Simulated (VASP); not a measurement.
The system is Si2WC3.

```
CELL_PARAMETERS angstrom
5.13251 0.00000 0.00000
-2.56625 4.44488 0.00000
0.00000 0.00000 3.65875
ATOMIC_POSITIONS crystal
Si 0.33333 0.66667 0.50000
Si 0.66667 0.33333 0.50000
W 0.00000 0.00000 0.00000
C 0.50000 0.00000 0.00000
C 0.00000 0.50000 0.00000
C 0.50000 0.50000 0.00000
```

The cell was generated, and may not be a known phase.

| Quantity | Value |
| --- | --- |
| Program | VASP 6.6.1 |
| Task | relaxation of cell and atoms |
| Functional | PBE |
| Potentials or basis | VASP PAW PBE potentials, release 64 (Si, W_sv, C) |
| Cutoff | 600 eV |
| k mesh | 4 × 4 × 4 |
| Occupations | gaussian, width 0.2 eV |
| Spin | no spin polarisation |

At the start: pressure -33.1 GPa; volume 13.91 Å³/atom.

**Question.** How do energy, volume and symmetry change on relaxing?

**Answer.** Over 10 steps the energy falls by 718.5 meV/atom and the volume is 9.74 Å³/atom (-30.0 %); space group P6/mmm (No. 191, to 0.1 Å) before and after.

The path:
```tsv
step	energy change (eV)	largest force (eV/Å)	pressure (GPa)	volume (Å³)
1	0.0000	0.0000	-33.08	83.47
2	-3.0739	0.0000	26.21	53.35
3	-3.4849	0.0000	0.73	59.01
4	-3.6782	0.0000	-0.35	58.54
5	-4.1685	0.0000	10.48	56.58
6	-4.0964	0.0000	-0.64	57.86
7	-4.2884	0.0000	4.76	57.19
8	-4.2888	0.0000	5.23	57.14
9	-4.2542	0.0000	-6.59	60.61
10	-4.3107	0.0000	0.32	58.45
```

Final structure:
```xyz
6
Lattice="4.8613 0.0000 0.0000 -2.4306 4.2100 0.0000 0.0000 0.0000 2.8561" Properties=species:S:1:pos:R:3 pbc="T T T"
Si    0.0000    2.8067    1.4280
Si    2.4306    1.4033    1.4280
W     0.0000    0.0000    0.0000
C     2.4306    0.0000    0.0000
C    -1.2153    2.1050    0.0000
C     1.2153    2.1050    0.0000
```

Caveat: the k points lie up to 0.55 Å⁻¹ apart in the final cell, too coarse for converged energies and pressures of a metal; the volume moved by over 15 % at a fixed basis, so the end points are rough.

The PBE cell relaxation behind this (6 atoms in its input) needed 3.4 min on one MPI rank of Intel Xeon 8481C. Launch command: `mpirun -np 1 vasp_std > vasp.out`. The host was shared with other jobs.
